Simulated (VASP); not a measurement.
# GeSe in VASP: further runs

The runs below take GeSe through single point, with PBE+D3(BJ).

Everything below comes from runs of VASP 6.6.1. Logs are shortened: lines on timing, memory, paths and dates and some standing lists are left out, and cuts for length are marked.

## (1) The cell of the first run

The cell holds a slab with vacuum, 8 atoms: a = 3.963 Å, b = 4.233 Å, c = 22.702 Å, α = 90.00°, β = 90.00°, γ = 90.00°.

## (2) Single point, PBE+D3(BJ) (layers slid over each other)

The input, INCAR:

```
  PREC = Accurate
  ENCUT = 410
  EDIFF = 1E-6
  ISMEAR = 0
  SIGMA = 0.05
  LREAL = False
  LASPH = True
  NELM = 120
  ALGO = Normal
  ISIF = 2
  LWAVE = False
  LCHARG = False
  LDIPOL = True
  IDIPOL = 3
  DIPOL = 0.5 0.5 0.395
  GGA = PE
  IVDW = 12
  NBANDS = 50
  GGA_COMPAT = False
  NELMDL = -8
```

The input, KPOINTS:

```
Automatic mesh
0
Gamma
  7 6 1
```

The input, POSCAR:

```
GeSe
1.0
    3.9628572280      0.0000000000      0.0000000000
    0.0000000000      4.2334887882      0.0000000000
    0.0000000000      0.0000000000     22.7020386068
Ge Se
4 4
Direct
    0.7500000000      0.5989648957      0.2021365151
    0.2500000000      0.0989648957      0.3088757118
    1.3750000000      1.3489648957      0.4801300210
    0.8750000000      0.8489648957      0.5868692177
    0.2500000000      0.0174857412      0.1982200840
    0.7500000000      0.5174857412      0.3127921429
    0.8750000000      0.7674857412      0.4762135899
    1.3750000000      1.2674857412      0.5907856488
```

Potentials or basis: VASP PAW PBE potentials, release 64 (Ge_d, Se).

The run is started by

```
> cat potpaw_PBE.64/Ge_d/POTCAR potpaw_PBE.64/Se/POTCAR > POTCAR
> mpirun -np 1 vasp_std > vasp.out
```

OUTCAR:

```text
PREC = Accurate
   ENCUT = 410
   EDIFF = 1E-6
   ISMEAR = 0
   LREAL = False
   LASPH = True
   NELM = 120
   ISIF = 2
   GGA = PE
   IVDW = 12
   NELMDL = -8
 IVDW          = 12

 ion  position               nearest neighbor table
   1  0.750  0.599  0.202-   6 2.54   5 2.66   5 2.66
   2  0.250  0.099  0.309-   5 2.54   6 2.66   6 2.66
   3  0.375  0.349  0.480-   8 2.54   7 2.66   7 2.66
   4  0.875  0.849  0.587-   7 2.54   8 2.66   8 2.66
   5  0.250  0.017  0.198-   2 2.54   1 2.66   1 2.66
   6  0.750  0.517  0.313-   1 2.54   2 2.66   2 2.66
   7  0.875  0.767  0.476-   4 2.54   3 2.66   3 2.66
   8  0.375  0.267  0.591-   3 2.54   4 2.66   4 2.66

  LATTYP: Found a simple orthorhombic cell.
 ALAT       =     3.9628572280
 B/A-ratio  =     1.0682920289
 C/A-ratio  =     5.7287046443

  Lattice vectors:

 A1 = (   3.9628572280,   0.0000000000,   0.0000000000)
 A2 = (   0.0000000000,   4.2334887882,   0.0000000000)
 A3 = (   0.0000000000,   0.0000000000,  22.7020386068)

Analysis of symmetry for initial positions (statically):
=====================================================================
 Subroutine PRICEL returns:
 Original cell was already a primitive cell.

 Routine SETGRP: Setting up the symmetry group for a
 simple orthorhombic supercell.

 Subroutine GETGRP returns: Found  1 space group operations
 (whereof  1 operations were pure point group operations)
 out of a pool of  8 trial point group operations.

The static configuration has the point symmetry C_1 .

Analysis of symmetry for dynamics (positions and initial velocities):
=====================================================================
 Subroutine PRICEL returns:
 Original cell was already a primitive cell.

 Routine SETGRP: Setting up the symmetry group for a
 simple orthorhombic supercell.

 Subroutine GETGRP returns: Found  1 space group operations
 (whereof  1 operations were pure point group operations)
 out of a pool of  8 trial point group operations.

The dynamic configuration has the point symmetry C_1 .

 Subroutine INISYM returns: Found  1 space group operations
 (whereof  1 operations are pure point group operations),
 and found     1 'primitive' translations

----------------------------------------------------------------------------------------

                                     Primitive cell

  volume of cell :     380.8656

  direct lattice vectors                    reciprocal lattice vectors
     3.962857228  0.000000000  0.000000000     0.252343181  0.000000000  0.000000000
     0.000000000  4.233488788  0.000000000     0.000000000  0.236211798  0.000000000
     0.000000000  0.000000000 22.702038607     0.000000000  0.000000000  0.044048908

  length of vectors
     3.962857228  4.233488788 22.702038607     0.252343181  0.236211798  0.044048908

  position of ions in fractional coordinates (direct lattice)
     0.750000000  0.598964896  0.202136515
     0.250000000  0.098964896  0.308875712
     0.375000000  0.348964896  0.480130021
     0.875000000  0.848964896  0.586869218
     0.250000000  0.017485741  0.198220084
     0.750000000  0.517485741  0.312792143
     0.875000000  0.767485741  0.476213590
     0.375000000  0.267485741  0.590785649

  ion indices of the primitive-cell ions
   primitive index   ion index
                 1           1
                 2           2
                 3           3
                 4           4
                 5           5
                 6           6
                 7           7
                 8           8

----------------------------------------------------------------------------------------

 KPOINTS: Automatic mesh

Automatic generation of k-mesh.
 Grid dimensions read from file:
 generate k-points for:    7    6    1

 Generating k-lattice:

  Cartesian coordinates                     Fractional coordinates (reciprocal lattice)
     0.036049026  0.000000000  0.000000000     0.142857143  0.000000000  0.000000000
     0.000000000  0.039368633  0.000000000     0.000000000  0.166666667  0.000000000
     0.000000000  0.000000000  0.044048908     0.000000000  0.000000000  1.000000000

  Length of vectors
     0.036049026  0.039368633  0.044048908

  Shift w.r.t. Gamma in fractional coordinates (k-lattice)
     0.000000000  0.000000000  0.000000000

 Subroutine IBZKPT returns following result:
 ===========================================

 Found     22 irreducible k-points:

 Following reciprocal coordinates:
            Coordinates               Weight
  0.000000  0.000000  0.000000      1.000000
  0.142857  0.000000  0.000000      2.000000
  0.285714  0.000000  0.000000      2.000000
  0.428571  0.000000  0.000000      2.000000
  0.000000  0.166667  0.000000      2.000000
  0.142857  0.166667  0.000000      2.000000
[... 14 lines left out ...]
  0.285714  0.500000  0.000000      2.000000
  0.428571  0.500000  0.000000      2.000000
   k-points           NKPTS =     22   k-points in BZ     NKDIM =     22   number of bands    NBANDS=     50
   number of dos      NEDOS =    301   number of ions     NIONS =      8
   total plane-waves  NPLWV = 117600
   dimension x,y,z NGX =    28 NGY =   28 NGZ =  150
   dimension x,y,z NGXF=    56 NGYF=   56 NGZF=  300
   ions per type =               4   4
   NGX,Y,Z   is equivalent  to a cutoff of  11.75, 11.00, 10.98 a.u.
   NGXF,Y,Z  is equivalent  to a cutoff of  23.49, 21.99, 21.97 a.u.
 SYSTEM =  unknown system
   PREC   = accura    normal or accurate (medium, high low for compatibility)
   ISTART =      0    job   : 0-new  1-cont  2-samecut
   ICHARG =      2    charge: 1-file 2-atom 10-const
   ISPIN  =      1    spin polarized calculation?
   LNONCOLLINEAR =      F non collinear calculations
   LSORBIT =      F    spin-orbit coupling
   LASPH  =      T    aspherical Exc in radial PAW
   ENCUT  =  410.0 eV  30.13 Ry    5.49 a.u.   6.54  6.99 37.48*2*pi/ulx,y,z
   NELM   =    120;   NELMIN=  2; NELMDL= -8     # of ELM steps
   EDIFF  = 0.1E-05   stopping-criterion for ELM
   LREAL  =      F    real-space projection
   EDIFFG = 0.1E-04   stopping-criterion for IOM
   NSW    =      0    number of steps for IOM
   IBRION =     -1    ionic relax: 0-MD 1-quasi-New 2-CG
   NFREE  =      0    steps in history (QN), initial steepest desc. (CG)
   ISIF   =      2    stress and relaxation
   ISYM   =      2    0-nonsym 1-usesym 2-fastsym
   POTIM  = 0.5000    time-step for ionic-motion
   TEBEG  =    0.0;   TEEND  =   0.0 temperature during run
   PSTRESS=    0.0 pullay stress
   NELECT =      80.0000    total number of electrons
   NUPDOWN=      -1.0000    fix difference up-down
   EMIN   =  10.00;   EMAX   =-10.00  energy-range for DOS
   EFERMI =   0.00;   METHOD = LEGACY
   ISMEAR =     0;   SIGMA  =   0.05  broadening in eV -4-tet -1-fermi 0-gaus
   EFERMI_NEDOS =   21; number of points for ismear=-14 and -15
   IALGO  =     38    algorithm
   IMIX   =      4    mixing-type and parameters
     AMIX     =   0.40;   BMIX     =  1.00
     AMIX_MAG =   1.60;   BMIX_MAG =  1.00
  volume/ion in A,a.u.               =      47.61       321.28
  Fermi-wavevector in a.u.,A,eV,Ry     =   0.973153  1.838992 12.885070  0.947026
  Thomas-Fermi vector in A             =   2.103509
   LORBIT       =      0    0 simple, 1 ext, 2 COOP (PROOUT), +10 PAW based schemes
   GGA     = PE    functional components
   LHFCALC =     F    Hartree Fock is set to
   AEXX    =    0.0000 exact exchange contribution
   IVDW    =    12    specifies the selected vdW correction
   LEPSILON=     F    determine dielectric tensor
   LRPA    =     F    only Hartree local field effects (RPA)
 non-spin polarized calculation
 Gauss-broadening in eV      SIGMA  =   0.05
  energy-cutoff  :      410.00
  volume of cell :      380.87
 maximum number of plane-waves:      7222
 NGX is ok and might be reduce to    28
   NGX = 13   NGY = 13   NGZ = 75

 dipolmoment           0.000000      0.000000     -0.000003 electrons x Angstroem

 number of electron      79.9999943 magnetization

 dipolmoment           0.000000      0.000000      0.001076 electrons x Angstroem

 Free energy of the ion-electron system (eV)
  ---------------------------------------------------
  ext. energy  EPLUGINS =         0.00000000
  ---------------------------------------------------
  free energy    TOTEN  =       -33.71157902 eV

  energy without entropy =      -33.71157902  energy(sigma->0) =      -33.71157902

 E-fermi :  -0.0760     XC(G=0):  -5.4368

 val. band max:       -0.3247361409   @ k =   0.0000   0.3333   0.0000
 cond. band min:       0.8608043346   @ k =   0.4286   0.0000   0.0000
 fundamental gap:      1.1855404755
 Fermi energy:        -0.0759522646

 k-point     1 :       0.0000    0.0000    0.0000
  band No.  band energies     occupation
      1     -24.8071      2.00000
      2     -24.8067      2.00000
      3     -24.8051      2.00000
      4     -24.8046      2.00000
      5     -24.8024      2.00000
      6     -24.8010      2.00000
[... 42 lines left out ...]
     49       3.9467      0.00000
     50       4.4744      0.00000

 k-point     2 :       0.1429    0.0000    0.0000
  band No.  band energies     occupation
      1     -24.8075      2.00000
      2     -24.8062      2.00000
      3     -24.8060      2.00000
      4     -24.8035      2.00000
      5     -24.8028      2.00000
      6     -24.8002      2.00000
[... 42 lines left out ...]
     49       4.1236      0.00000
     50       4.5441      0.00000

 k-point     3 :       0.2857    0.0000    0.0000
  band No.  band energies     occupation
      1     -24.8088      2.00000
      2     -24.8075      2.00000
      3     -24.8064      2.00000
      4     -24.8017      2.00000
      5     -24.8012      2.00000
      6     -24.7985      2.00000
[... 996 lines left out ...]
     49       4.7719      0.00000
     50       4.8287      0.00000

 k-point    22 :       0.4286    0.5000    0.0000
  band No.  band energies     occupation
      1     -24.8123      2.00000
      2     -24.8111      2.00000
      3     -24.8100      2.00000
      4     -24.7994      2.00000
      5     -24.7989      2.00000
      6     -24.7970      2.00000
[... 42 lines left out ...]
     49       5.0636      0.00000
     50       5.1062      0.00000

------------------------ aborting loop because EDIFF is reached ----------------------------------------

 vacuum level on the upper side and lower side of the slab       (xc-potential included)        -0.133        -0.146

 Edisp (eV)   -2.20317

 E8    (eV) :    -0.9744

  FORCE on cell =-STRESS in cart. coord.  units (eV):
  Direction    XX          YY          ZZ          XY          YZ          ZX
  --------------------------------------------------------------------------------------
  -------------------------------------------------------------------------------------
  Total      -0.17426    -0.09726    -0.94181     0.00491     0.16135     0.07699
  in kB      -0.73307    -0.40915    -3.96189     0.02064     0.67874     0.32389
  external pressure =       -1.70 kB  Pullay stress =        0.00 kB

 VOLUME and BASIS-vectors are now :
 -----------------------------------------------------------------------------
  energy-cutoff  :      410.00
  volume of cell :      380.87
      direct lattice vectors                 reciprocal lattice vectors
     3.962857228  0.000000000  0.000000000     0.252343181  0.000000000  0.000000000
     0.000000000  4.233488788  0.000000000     0.000000000  0.236211798  0.000000000
     0.000000000  0.000000000 22.702038607     0.000000000  0.000000000  0.044048908

 POSITION                                       TOTAL-FORCE (eV/Angst)
 -----------------------------------------------------------------------------------
      2.97214      2.53571      4.58891         0.000247     -0.005194     -0.015726
      0.99071      0.41897      7.01211        -0.000294     -0.024145      0.170693
      1.48607      1.47734     10.89993         0.008228      0.014509     -0.147066
      3.46750      3.59408     13.32313         0.000839     -0.015911      0.002393
      0.99071      0.07403      4.50000        -0.006615     -0.008687     -0.028965
      2.97214      2.19077      7.10102        -0.006593      0.005385      0.079317
      3.46750      3.24914     10.81102         0.001062      0.018478     -0.060718
      1.48607      1.13240     13.41204         0.003125      0.015564      0.000073
 -----------------------------------------------------------------------------------
    total drift:                                0.000023      0.001878      0.001535

  FREE ENERGIE OF THE ION-ELECTRON SYSTEM (eV)
  ---------------------------------------------------
  free  energy   TOTEN  =       -35.9147457319 eV

  energy  without entropy=      -35.9147457319  energy(sigma->0) =      -35.91474573

 vacuum level on the upper side and lower side of the slab         4.177         4.163
```

Wall time 11 min (1 thread of Oxide Virtual Turin-like, shared host); peak memory 0.44 GiB.

What came out:

```
Free energy                : -35.9147 eV
Largest force              : 0.172 eV/Å
Band gap on the k mesh     : 1.19 eV (least direct gap 1.45 eV)
Dispersion energy per atom : -0.275 eV
```

Forces on the atoms (eV/Å):
```
Ge   0.000 -0.005 -0.016
Ge   0.000 -0.024  0.171
Ge   0.008  0.015 -0.147
Ge   0.001 -0.016  0.002
Se  -0.007 -0.009 -0.029
Se  -0.007  0.005  0.079
Se   0.001  0.018 -0.061
Se   0.003  0.016  0.000
```

Levels at points of the mesh, in eV from the valence-band top:
| k point | band 36 | band 37 | band 38 | band 39 | band 40 | band 41 | band 42 | band 43 | band 44 | band 45 |
| --- | --- | --- | --- | --- | --- | --- | --- | --- | --- | --- |
| (0.00, 0.00, 0.00) | -1.81 | -1.75 | -1.74 | -0.81 | -0.50 | 1.36 | 2.36 | 2.90 | 2.94 | 3.60 |
| (0.00, 0.50, 0.00) | -1.84 | -0.42 | -0.37 | -0.32 | -0.27 | 1.57 | 1.63 | 1.71 | 1.76 | 2.25 |

Caveat: the cell differs from its parent crystal (layers slid over each other).

## (3) Single point, PBE+D3(BJ) (layers slid over each other)

The input, INCAR:

```
ALGO = Normal ; DIPOL = 0.5 0.5 0.395
EDIFF = 1E-6 ; ENCUT = 410
GGA = PE ; GGA_COMPAT = F
IDIPOL = 3 ; ISIF = 2
ISMEAR = 0 ; IVDW = 12
LASPH = T ; LCHARG = F
LDIPOL = T ; LREAL = F
LWAVE = F ; NBANDS = 50
NELM = 120 ; NELMDL = -8
PREC = Accurate ; SIGMA = 0.05
```

The input, KPOINTS:

```
k-points
0
Gamma
  7 6 1
```

The input, POSCAR:

```
GeSe
1.0
    3.9628572280      0.0000000000      0.0000000000
    0.0000000000      4.2334887882      0.0000000000
    0.0000000000      0.0000000000     22.7020386068
Ge Se
4 4
Direct
    0.7500000000      0.5989648957      0.2021365151
    0.2500000000      0.0989648957      0.3088757118
    1.5000000000      1.2239648957      0.4801300210
    1.0000000000      0.7239648957      0.5868692177
    0.2500000000      0.0174857412      0.1982200840
    0.7500000000      0.5174857412      0.3127921429
    1.0000000000      0.6424857412      0.4762135899
    1.5000000000      1.1424857412      0.5907856488
```

Potentials or basis: VASP PAW PBE potentials, release 64 (Ge_d, Se).

The run is started by

```
> cat potpaw_PBE.64/Ge_d/POTCAR potpaw_PBE.64/Se/POTCAR > POTCAR
> mpirun -np 1 vasp_std > vasp.out
```

Run time: 11 min. Hardware: 1 thread of Oxide Virtual Turin-like, shared host; peak memory 0.43 GiB.

It converged, with:

```yaml
Free_energy: -35.9101 eV
Largest_force: 0.160 eV/Å
Band_gap_on_the_k_mesh: 1.19 eV (least direct gap 1.46 eV)
Dispersion_energy_per_atom: -0.275 eV
```

Forces on the atoms (eV/Å):
```
Ge  -0.002 -0.010 -0.015
Ge   0.000 -0.020  0.159
Ge   0.007  0.011 -0.146
Ge   0.003 -0.018  0.006
Se  -0.011 -0.004 -0.020
Se  -0.014  0.014  0.071
Se   0.009  0.017 -0.059
Se   0.007  0.010  0.004
```

Levels at points of the mesh, in eV from the valence-band top:
| k point | band 37 | band 38 | band 39 | band 40 | band 41 | band 42 | band 43 | band 44 |
| --- | --- | --- | --- | --- | --- | --- | --- | --- |
| (0.00, 0.00, 0.00) | -1.76 | -1.70 | -0.82 | -0.48 | 1.34 | 2.39 | 2.90 | 2.95 |
| (0.00, 0.50, 0.00) | -0.41 | -0.35 | -0.32 | -0.27 | 1.59 | 1.66 | 1.70 | 1.76 |

Caveat: the cell differs from its parent crystal (layers slid over each other).

[end of part 1 of 2]
